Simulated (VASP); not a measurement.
Write the native input for VASP 6.6.1 that does the following.

| Item | Value |
| --- | --- |
| Task | single point |
| Functional | RPBE |
| Potentials or basis | VASP PAW PBE potentials, release 64 (Cr_pv) |
| Cutoff | 520 eV |
| k mesh | 16 × 16 × 8 |
| Occupations | fermi-dirac, width 0.1 eV |
| Spin | no spin polarisation |
| Dipole correction | no |
| Further INCAR settings | ALGO = Normal; EDIFF = 1e-06; NBANDS = 19 |

The structure of Cr lies in POSCAR:

```
Cr
1.0
    2.5069034938      0.0000000000      0.0000000000
   -1.2534517469      2.1710421105      0.0000000000
    0.0000000000      0.0000000000      4.4782219299
Cr
2
Direct
    0.3333333333      0.6666666667      0.2500000000
    0.6666666667      0.3333333333      0.7500000000
```

One way to write it, as run:

INCAR

```
SYSTEM = Cr
PREC = Accurate
ENCUT = 520
EDIFF = 1E-6
ISMEAR = -1
SIGMA = 0.1
LREAL = .FALSE.
LASPH = .TRUE.
NELM = 60
ALGO = Normal
ISIF = 2
LWAVE = .FALSE.
LCHARG = .TRUE.
GGA = RP
LELF = .TRUE.
LVHAR = .TRUE.
NBANDS = 19
```

KPOINTS

```
Automatic mesh
0
G
  16 16 8
  0 0 0
```

Potentials or basis: VASP PAW PBE potentials, release 64 (Cr_pv).

Run with:

```console
$ cat potpaw_PBE.64/Cr_pv/POTCAR > POTCAR
$ mpirun -np 1 vasp_std > vasp.out
```

It gave:

```
Pressure               : -0.3 GPa
Band gap on the k mesh : zero (band 12 reaches 11.12 eV, above the bottom of band 13 at 9.88 eV)
```

Caveat: the PAW data sets were made with another functional, which shifts forces and pressure a little; the run has no spin polarisation.

It took 57 s on 1 thread of Intel(R) Xeon(R) Platinum 8375C CPU @ 2.90GHz (Ice Lake) (shared host), peak memory 0.17 GiB.
